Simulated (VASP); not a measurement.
# Al3FeCo2 (P-3m1) in VASP: relaxation of cell and atoms with PBE

Aim: the relaxation of cell and atoms of Al3FeCo2 with PBE.

Everything below comes from runs of VASP 6.6.1. Logs are shortened: lines on timing, memory, paths and dates and some standing lists are left out, and cuts for length are marked.

### Step 1. The cell of the first run

The structure is trigonal, space group P-3m1 (No. 164). The conventional cell has a = 4.209 Å, b = 4.209 Å, c = 5.156 Å, α = 90.00°, β = 90.00°, γ = 120.00°. Al (site symmetry -3m) has 6 Co at 2.58 Å and 2 Fe at 2.58 Å and 6 Al at 2.98 Å within 3.4 Å. Within 3.4 Å of Al (site symmetry 3m) lie 5 Co at 2.58 Å and 3 Fe at 2.58 Å and 6 Al at 2.98 Å. Within 3.4 Å of Fe (site symmetry -3m) lie 8 Al at 2.58 Å and 6 Co at 2.98 Å. Within 3.4 Å of Co (site symmetry 3m) lie 8 Al at 2.58 Å and 3 Fe at 2.98 Å and 3 Co at 2.98 Å.

### Step 2. Relaxation of cell and atoms, PBE, collinear spin, ferromagnetic start

Contents of INCAR:

```
  PREC = Accurate
  ENCUT = 600
  EDIFF = 1E-6
  ISMEAR = 0
  SIGMA = 0.1
  LREAL = False
  LASPH = True
  NELM = 150
  ALGO = Fast
  ISIF = 3
  LWAVE = False
  LCHARG = False
  ISPIN = 2
  MAGMOM = 0 0 0 4 3 3
  LORBIT = 11
  LMAXMIX = 4
  GGA = PE
  IBRION = 2
  NSW = 90
  EDIFFG = -0.04
```

Contents of KPOINTS:

```
regular mesh
0
Gamma
  6 6 4
```

Contents of POSCAR:

```
Al3FeCo2
1.0
    4.2094985400      0.0000000000      0.0000000000
   -2.1047492700      3.6455326700      0.0000000000
    0.0000000000      0.0000000000      5.1555617500
Al Fe Co
3 1 2
Direct
    0.0000000000      0.0000000000      0.0000000000
    0.6666666700      0.3333333300      0.3333333300
    0.3333333300      0.6666666700      0.6666666700
    0.0000000000      0.0000000000      0.5000000000
    0.3333333300      0.6666666700      0.1666666700
    0.6666666700      0.3333333300      0.8333333300
```

Potentials or basis: VASP PAW PBE potentials, release 64 (Al, Fe, Co).

On the command line:

```bash
$ cat potpaw_PBE.64/Al/POTCAR potpaw_PBE.64/Fe/POTCAR potpaw_PBE.64/Co/POTCAR > POTCAR
$ mpirun -np 1 vasp_std > vasp.out
```

OUTCAR:

```text
PREC = Accurate
   ENCUT = 600
   EDIFF = 1E-6
   ISMEAR = 0
   LREAL = False
   LASPH = True
   NELM = 150
   ISIF = 3
   ISPIN = 2
   LORBIT = 11
   GGA = PE
   IBRION = 2
   NSW = 90
   EDIFFG = -0.04

 ion  position               nearest neighbor table
   1  0.000  0.000  0.000-   5 2.58   6 2.58   4 2.58   4 2.58   5 2.58   6 2.58   6 2.58   5 2.58
                             2 2.98   3 2.98   3 2.98   2 2.98   3 2.98   2 2.98
   2  0.667  0.333  0.333-   5 2.58   5 2.58   4 2.58   6 2.58   6 2.58   4 2.58   4 2.58   5 2.58
                             1 2.98   1 2.98   3 2.98   1 2.98   3 2.98   3 2.98
   3  0.333  0.667  0.667-   6 2.58   6 2.58   4 2.58   5 2.58   5 2.58   4 2.58   4 2.58   6 2.58
                             1 2.98   2 2.98   1 2.98   1 2.98   2 2.98   2 2.98
   4  0.000  0.000  0.500-   2 2.58   3 2.58   1 2.58   1 2.58   3 2.58   2 2.58   2 2.58   3 2.58
                             6 2.98   5 2.98   6 2.98   5 2.98   6 2.98   5 2.98
   5  0.333  0.667  0.167-   2 2.58   2 2.58   1 2.58   3 2.58   3 2.58   1 2.58   1 2.58   2 2.58
                             4 2.98   4 2.98   6 2.98   4 2.98   6 2.98   6 2.98
   6  0.667  0.333  0.833-   3 2.58   3 2.58   1 2.58   2 2.58   2 2.58   1 2.58   1 2.58   3 2.58
                             4 2.98   5 2.98   4 2.98   4 2.98   5 2.98   5 2.98

  LATTYP: Found a hexagonal cell.
 ALAT       =     4.2094985400
 C/A-ratio  =     1.2247448719

  Lattice vectors:

 A1 = (   4.2094985400,   0.0000000000,   0.0000000000)
 A2 = (  -2.1047492700,   3.6455326700,   0.0000000000)
 A3 = (   0.0000000000,   0.0000000000,   5.1555617500)

Analysis of symmetry for initial positions (statically):
=====================================================================
 Subroutine PRICEL returns:
 Original cell was already a primitive cell.

 Routine SETGRP: Setting up the symmetry group for a
 hexagonal supercell.

 Subroutine GETGRP returns: Found 12 space group operations
 (whereof 12 operations were pure point group operations)
 out of a pool of 24 trial point group operations.

The static configuration has the point symmetry D_3d.

Analysis of symmetry for dynamics (positions and initial velocities):
=====================================================================
 Subroutine PRICEL returns:
 Original cell was already a primitive cell.

 Routine SETGRP: Setting up the symmetry group for a
 hexagonal supercell.

 Subroutine GETGRP returns: Found 12 space group operations
 (whereof 12 operations were pure point group operations)
 out of a pool of 24 trial point group operations.

The dynamic configuration has the point symmetry D_3d.

Analysis of structural, dynamic, and magnetic symmetry:
=====================================================================
 Subroutine PRICEL returns:
 Original cell was already a primitive cell.

 Routine SETGRP: Setting up the symmetry group for a
 hexagonal supercell.

 Subroutine GETGRP returns: Found 12 space group operations
 (whereof 12 operations were pure point group operations)
 out of a pool of 24 trial point group operations.

The overall configuration has the point symmetry D_3d.

 Subroutine INISYM returns: Found 12 space group operations
 (whereof 12 operations are pure point group operations),
 and found     1 'primitive' translations

----------------------------------------------------------------------------------------

                                     Primitive cell

  volume of cell :      79.1166

  direct lattice vectors                    reciprocal lattice vectors
     4.209498540  0.000000000  0.000000000     0.237557987  0.137154168  0.000000000
    -2.104749270  3.645532670  0.000000000     0.000000000  0.274308336  0.000000000
     0.000000000  0.000000000  5.155561750     0.000000000  0.000000000  0.193965284

  length of vectors
     4.209498540  4.209498538  5.155561750     0.274308336  0.274308336  0.193965284

  position of ions in fractional coordinates (direct lattice)
     0.000000000  0.000000000  0.000000000
     0.666666670  0.333333330  0.333333330
     0.333333330  0.666666670  0.666666670
     0.000000000  0.000000000  0.500000000
     0.333333330  0.666666670  0.166666670
     0.666666670  0.333333330  0.833333330

  ion indices of the primitive-cell ions
   primitive index   ion index
                 1           1
                 2           2
[... 36 lines left out ...]
  0.500000 -0.000000  0.000000      3.000000
  0.166667  0.166667  0.000000      6.000000
  0.333333  0.166667  0.000000     12.000000
[... 16 lines left out ...]
  0.333333  0.166667  0.500000     12.000000
  0.333333  0.333333  0.500000      2.000000
   k-points           NKPTS =     24   k-points in BZ     NKDIM =     24   number of bands    NBANDS=     26
   number of dos      NEDOS =    301   number of ions     NIONS =      6
   total plane-waves  NPLWV =  54432
   dimension x,y,z NGX =    36 NGY =   36 NGZ =   42
   dimension x,y,z NGXF=    72 NGYF=   72 NGZF=   84
   ions per type =               3   1   2
   NGX,Y,Z   is equivalent  to a cutoff of  14.22, 14.22, 13.54 a.u.
   NGXF,Y,Z  is equivalent  to a cutoff of  28.43, 28.43, 27.09 a.u.
 SYSTEM =  unknown system
   PREC   = accura    normal or accurate (medium, high low for compatibility)
   ISTART =      0    job   : 0-new  1-cont  2-samecut
   ICHARG =      2    charge: 1-file 2-atom 10-const
   ISPIN  =      2    spin polarized calculation?
   LNONCOLLINEAR =      F non collinear calculations
   LSORBIT =      F    spin-orbit coupling
   LASPH  =      T    aspherical Exc in radial PAW
   ENCUT  =  600.0 eV  44.10 Ry    6.64 a.u.   8.41  8.41 10.30*2*pi/ulx,y,z
   NELM   =    150;   NELMIN=  2; NELMDL= -5     # of ELM steps
   EDIFF  = 0.1E-05   stopping-criterion for ELM
   LREAL  =      F    real-space projection
   EDIFFG = -.4E-01   stopping-criterion for IOM
   NSW    =     90    number of steps for IOM
   IBRION =      2    ionic relax: 0-MD 1-quasi-New 2-CG
   NFREE  =      1    steps in history (QN), initial steepest desc. (CG)
   ISIF   =      3    stress and relaxation
   ISYM   =      2    0-nonsym 1-usesym 2-fastsym
   POTIM  = 0.5000    time-step for ionic-motion
   TEBEG  =    0.0;   TEEND  =   0.0 temperature during run
   PSTRESS=    0.0 pullay stress
   NELECT =      35.0000    total number of electrons
   NUPDOWN=      -1.0000    fix difference up-down
   EMIN   =  10.00;   EMAX   =-10.00  energy-range for DOS
   EFERMI =   0.00;   METHOD = LEGACY
   ISMEAR =     0;   SIGMA  =   0.10  broadening in eV -4-tet -1-fermi 0-gaus
   EFERMI_NEDOS =   21; number of points for ismear=-14 and -15
   IALGO  =     68    algorithm
   IMIX   =      4    mixing-type and parameters
     AMIX     =   0.40;   BMIX     =  1.00
     AMIX_MAG =   1.60;   BMIX_MAG =  1.00
  volume/ion in A,a.u.               =      13.19        88.98
  Fermi-wavevector in a.u.,A,eV,Ry     =   1.247408  2.357259 21.171016  1.556026
  Thomas-Fermi vector in A             =   2.381541
   LORBIT       =     11    0 simple, 1 ext, 2 COOP (PROOUT), +10 PAW based schemes
   GGA     = PE    functional components
   LHFCALC =     F    Hartree Fock is set to
   AEXX    =    0.0000 exact exchange contribution
   IVDW    =     0    specifies the selected vdW correction
   LEPSILON=     F    determine dielectric tensor
   LRPA    =     F    only Hartree local field effects (RPA)
 conjugate gradient relaxation of ions
 spin polarized calculation
 RMM-DIIS sequential band-by-band and
 Gauss-broadening in eV      SIGMA  =   0.10
  energy-cutoff  :      600.00
  volume of cell :       79.12
 maximum number of plane-waves:      2679
 NGX is ok and might be reduce to    36

--------------------------------------- Ionic step        1  -------------------------------------------

 number of electron      34.9999991 magnetization      -0.0158694

 number of electron      34.9999991 magnetization       0.2508235

 Free energy of the ion-electron system (eV)
  ---------------------------------------------------
  ext. energy  EPLUGINS =         0.00000000
  ---------------------------------------------------
  free energy    TOTEN  =       -36.16542975 eV

  energy without entropy =      -36.14719499  energy(sigma->0) =      -36.15631237

------------------------ aborting loop because EDIFF is reached ----------------------------------------

  FORCE on cell =-STRESS in cart. coord.  units (eV):
  Direction    XX          YY          ZZ          XY          YZ          ZX
  --------------------------------------------------------------------------------------
  -------------------------------------------------------------------------------------
  Total       -8.4072889     -8.4072889     -8.4232376     -0.0000000      0.0000000      0.0000000
  in kB     -170.2547375   -170.2547373   -170.5777104     -0.0000000      0.0000000      0.0000000
  external PRESSURE =    -170.3623950 kB  Pullay stress =       0.0000000 kB
[... 27 lines left out ...]
--------------------------------------- Ionic step        2  -------------------------------------------

 number of electron      35.0000006 magnetization       0.0017433

 E-fermi :  10.5077     XC(G=0): -12.6558

 val. band max:       10.4659905449   @ k =   0.1667   0.1667   0.0000
 cond. band min:      10.5329146584   @ k =   0.1667   0.1667   0.2500
 fundamental gap:      0.0669241135
 Fermi energy:        10.5077445046

 spin component 1

 k-point     1 :       0.0000    0.0000    0.0000
  band No.  band energies     occupation
      1      -0.5802      1.00000
      2       4.9433      1.00000
      3       4.9485      1.00000
      4       7.3225      1.00000
      5       7.3225      1.00000
      6       7.4667      1.00000
[... 1509 lines left out ...]
 number of electron      34.9999993 magnetization       0.0000003

 number of electron      34.9999993 magnetization      -0.0000004

 Free energy of the ion-electron system (eV)
  ---------------------------------------------------
  ext. energy  EPLUGINS =         0.00000000
  ---------------------------------------------------
  free energy    TOTEN  =       -36.72129518 eV

  energy without entropy =      -36.70511813  energy(sigma->0) =      -36.71320666

 E-fermi :   9.4333     XC(G=0): -12.2323

 val. band max:        9.3930213409   @ k =   0.1667   0.1667   0.0000
 cond. band min:       9.4549594186   @ k =   0.1667   0.1667   0.2500
 fundamental gap:      0.0619380777
 Fermi energy:         9.4332687253

 spin component 1

 k-point     1 :       0.0000    0.0000    0.0000
  band No.  band energies     occupation
      1      -1.1305      1.00000
      2       4.1519      1.00000
      3       4.1524      1.00000
      4       6.5455      1.00000
      5       6.5455      1.00000
      6       6.6762      1.00000
[... 1417 lines left out ...]
  FREE ENERGIE OF THE ION-ELECTRON SYSTEM (eV)
  ---------------------------------------------------
  free  energy   TOTEN  =       -36.7212951800 eV

  energy  without entropy=      -36.7051181314  energy(sigma->0) =      -36.71320666

 reached required accuracy - stopping structural energy minimisation

 total charge

# of ion       s       p       d       tot
------------------------------------------
    1        0.396   0.431   0.000   0.828
    2        0.397   0.432   0.000   0.829
    3        0.397   0.432   0.000   0.829
    4        0.425   0.492   6.553   7.470
    5        0.436   0.504   7.496   8.436
    6        0.436   0.504   7.496   8.436
--------------------------------------------------
tot          2.489   2.794  21.545  26.828

 magnetization (x)

# of ion       s       p       d       tot
------------------------------------------
    1       -0.000  -0.000   0.000  -0.000
    2        0.000  -0.000   0.000   0.000
    3        0.000  -0.000   0.000   0.000
    4       -0.000  -0.000  -0.000  -0.000
    5       -0.000  -0.000   0.000   0.000
    6       -0.000  -0.000   0.000   0.000
--------------------------------------------------
tot          0.000  -0.000   0.000   0.000
```

Wall time 19 min (1 thread of Intel Xeon 8259CL, shared host); peak memory 0.35 GiB.

What came out:

* Free energy: -36.7213 eV
* Relaxed volume: 11.65 Å³/atom
* Relaxed cell: a = 4.038 Å, b = 4.038 Å, c = 4.950 Å, α = 90.00°, β = 90.00°, γ = 120.00°
* Space group after relaxing (to 0.1 Å): P-3m1 (No. 164)
* Energy gained by relaxing: 92.6 meV/atom
* Ionic steps: 5
* Pressure after relaxing: -0.2 GPa
* Largest force after relaxing: 0.027 eV/Å
* Net moment: 0.00 μB per cell
* Valence electrons inside the program's atomic spheres: Al 0.83; Fe 7.47; Co 8.44

Forces on the atoms (eV/Å):
```
Al   0.000  0.000  0.000
Al   0.000  0.000  0.024
Al   0.000  0.000 -0.024
Fe   0.000  0.000  0.000
Co   0.000  0.000 -0.027
Co   0.000  0.000  0.027
```

The path:
| step | energy change (eV) | largest force (eV/Å) | pressure (GPa) | volume (Å³) |
| --- | --- | --- | --- | --- |
| 1 | 0.0000 | 0.0218 | -17.04 | 79.12 |
| 2 | -0.2509 | 0.1006 | 18.41 | 64.12 |
| 3 | -0.5556 | 0.0568 | -0.16 | 69.89 |
| 4 | -0.5555 | 0.0577 | 0.28 | 69.72 |
| 5 | -0.5559 | 0.0271 | -0.22 | 69.91 |

Final structure:
```
Al Fe Co
1.0
     4.03846    0.00000    0.00000
    -2.01923    3.49741    0.00000
     0.00000    0.00000    4.94958
Al Fe Co
3 1 2
Direct
  0.00000 0.00000 0.00000
  0.66667 0.33333 0.33370
  0.33333 0.66667 0.66630
  0.00000 0.00000 0.50000
  0.33333 0.66667 0.16612
  0.66667 0.33333 0.83388
```

Levels at points of the mesh, in eV from the Fermi level:
Spin up:
```csv
k point,band 16,band 17,band 18,band 19,band 20,band 21
"(0.00, 0.00, 0.00)",-0.20,-0.20,-0.14,3.14,3.14,3.37
"(0.50, 0.00, 0.00)",-0.79,-0.61,-0.45,0.43,1.52,1.91
"(0.00, 0.00, 0.50)",0.45,0.45,2.89,2.89,2.89,4.12
"(0.50, 0.00, 0.50)",-0.63,-0.48,-0.10,0.85,1.65,1.99
```
Spin down:
```csv
k point,band 14,band 15,band 16,band 17,band 18,band 19,band 20,band 21,band 22,band 23
"(0.00, 0.00, 0.00)",-0.52,-0.52,-0.20,-0.20,-0.14,3.14,3.14,3.37,3.37,5.08
"(0.50, 0.00, 0.00)",-1.09,-0.85,-0.79,-0.61,-0.45,0.43,1.52,1.91,3.10,4.08
"(0.00, 0.00, 0.50)",-0.54,-0.54,0.45,0.45,2.89,2.89,2.89,4.12,4.12,4.30
"(0.50, 0.00, 0.50)",-1.03,-0.93,-0.63,-0.48,-0.10,0.85,1.65,1.99,3.62,4.06
```

Caveat: the moments typed at the start vanished in this run.
